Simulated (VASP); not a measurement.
Wanted: the native input for a VASP 6.6.1 run.

```
Task                   : single point
Functional             : r2SCAN
Dispersion             : rVV10
Potentials or basis    : VASP PAW PBE potentials, release 64 (Al)
Cutoff                 : 550 eV
k mesh                 : 8 × 8 × 8
Occupations            : gaussian, width 0.1 eV
Spin                   : no spin polarisation
Dipole correction      : no
Further INCAR settings : ALGO = Normal; EDIFF = 1e-06; NBANDS = 8
```

Crystal: Al.

```xyz
1
Lattice="-1.6070 1.6070 1.6070 1.6070 -1.6070 1.6070 1.6070 1.6070 -1.6070" Properties=species:S:1:pos:R:3 pbc="T T T"
Al    0.0000    0.0000    0.0000
```

This isn't the form of Al at room conditions, which is fcc.

One way to write it, as run:

POSCAR

```
Al
1.0
   -1.6070005753      1.6070005753      1.6070005753
    1.6070005753     -1.6070005753      1.6070005753
    1.6070005753      1.6070005753     -1.6070005753
Al
1
Direct
    0.0000000000      0.0000000000      0.0000000000
```

INCAR.step1

```
PREC = Accurate
ENCUT = 550
ISMEAR = 0
SIGMA = 0.1
LREAL = False
LASPH = True
NELM = 120
NBANDS = 8
GGA = PE
ALGO = Normal
EDIFF = 1E-5
LWAVE = True
LCHARG = False
GGA_COMPAT = False
```

INCAR.step2

```
PREC = Accurate
ENCUT = 550
EDIFF = 1E-6
ISMEAR = 0
SIGMA = 0.1
LREAL = False
LASPH = True
NELM = 120
ALGO = Normal
ISIF = 2
LWAVE = False
LCHARG = False
METAGGA = R2SCAN
LMIXTAU = True
LUSE_VDW = True
IVDW_NL = 2
BPARAM = 11.95
CPARAM = 0.0093
NBANDS = 8
ISTART = 1
GGA_COMPAT = False
```

KPOINTS

```
regular mesh
0
Gamma
  8 8 8
```

Potentials or basis: VASP PAW PBE potentials, release 64 (Al).

Command:

```sh
$ cat potpaw_PBE.64/Al/POTCAR > POTCAR
$ cp INCAR.step1 INCAR
$ mpirun -np 1 vasp_std > vasp.out
$ cp INCAR.step2 INCAR
$ mpirun -np 1 vasp_std > vasp.out
```

It gave:

```
Pressure               : -2.3 GPa
Band gap on the k mesh : zero (an odd number of electrons rules out a gap without spin polarisation)
```

Caveat: the PAW data sets were made with another functional, which shifts forces and pressure a little.

Run time: 27 s on 1 thread of Intel Xeon 8481C (shared host), peak memory 0.2 GiB.
